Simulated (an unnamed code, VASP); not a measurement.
## One calculation of HgTe, two programs

The input INCAR:

```
PREC     = Accurate       # precision mode
ENCUT    = 520            # plane-wave cutoff, eV
EDIFF    = 1E-6           # SCF threshold, eV
ISMEAR   = -1             # smearing method
SIGMA    = 0.1            # smearing width, eV
LREAL    = F              # projectors in reciprocal space
LASPH    = T              # aspherical terms in the spheres
NELM     = 100            # most SCF steps
ALGO     = Normal         # electronic algorithm
ISIF     = 2              # what is computed and relaxed
LWAVE    = F              # write WAVECAR
LCHARG   = T              # write CHGCAR
LELF     = T              # ELF
LVHAR    = T            
NBANDS   = 26             # bands
```

KPOINTS

```
Automatic mesh
0
Gamma
  4 4 4
```

Contents of POSCAR:

```
HgTe
1.0
    2.9925180000     -3.4669290000      0.0000000000
    2.9925180000      3.4669290000      0.0000000000
    0.0000000000      0.0000000000      5.7981570000
Hg Te
2 2
Direct
    0.3430500000      0.6569500000      0.7500000000
    0.6569500000      0.3430500000      0.2500000000
    0.7931631686      0.2235451686      0.7500000000
    0.2151910000      0.7848090000      0.2500000000
```

Input for the unnamed code:

```yaml
crystal:
  lattice:
    - [2.992518, -3.466929, 0.0]
    - [2.992518, 3.466929, 0.0]
    - [0.0, 0.0, 5.798157]
  atoms:
    - { symbol: Hg, position: [0.34305, 0.65695, 0.75] }
    - { symbol: Hg, position: [0.65695, 0.34305, 0.25] }
    - { symbol: Te, position: [0.7931631686298962, 0.2235451686298963, 0.75] }
    - { symbol: Te, position: [0.215191, 0.784809, 0.25] }
kpoints:
  mp_grid:
    grid: [4, 4, 4]
hamiltonian:
  xc: lda
scf:
  occupations:
    method: fermi_dirac
output:
  forces: true
```

Alike in both runs: task single point; functional LDA; k mesh 4 × 4 × 4; no spin polarisation.

|  | VASP | unnamed code |
| --- | --- | --- |
| version | VASP 6.6.1 | unnamed code |
| potentials or method | VASP PAW LDA potentials, release 64 (Hg, Te) | plane waves, PAW |
| plane-wave cutoff (eV) | 520 | 420 |
| occupations | fermi-dirac, width 0.1 eV | fermi-dirac |
| valence electrons in the cell | 36 | 72 |

The unnamed code gave:

```
rms of the force components (eV/Å) : 0.107
```

Q: Which values does VASP return?

A: rms of the force components (eV/Å): 0.100.

LDA's correlation is that of Perdew and Zunger in VASP and of Perdew and Wang (1992) in the unnamed code. Atom by atom the forces differ by 0.009 eV/Å (rms over components). VASP's potentials hold 36 valence electrons a cell and the unnamed code's 72, so a difference there can come from the potentials and not from the codes.

Spin-orbit coupling is off throughout.

Cost of the runs:

|  | unnamed code | VASP |
| --- | --- | --- |
| wall time | 8.9 s | not given |
| run on | 1 thread | 1 core |
| processor | Arm Neoverse V2 | Intel Xeon 6975P-C (Granite Rapids) |
| launch command | not recorded | `mpirun -np 1 vasp_std > vasp.out` |

Each run was timed once on a shared host, so it is rough. A time includes anything else that the run computed. The unnamed code was a development build.
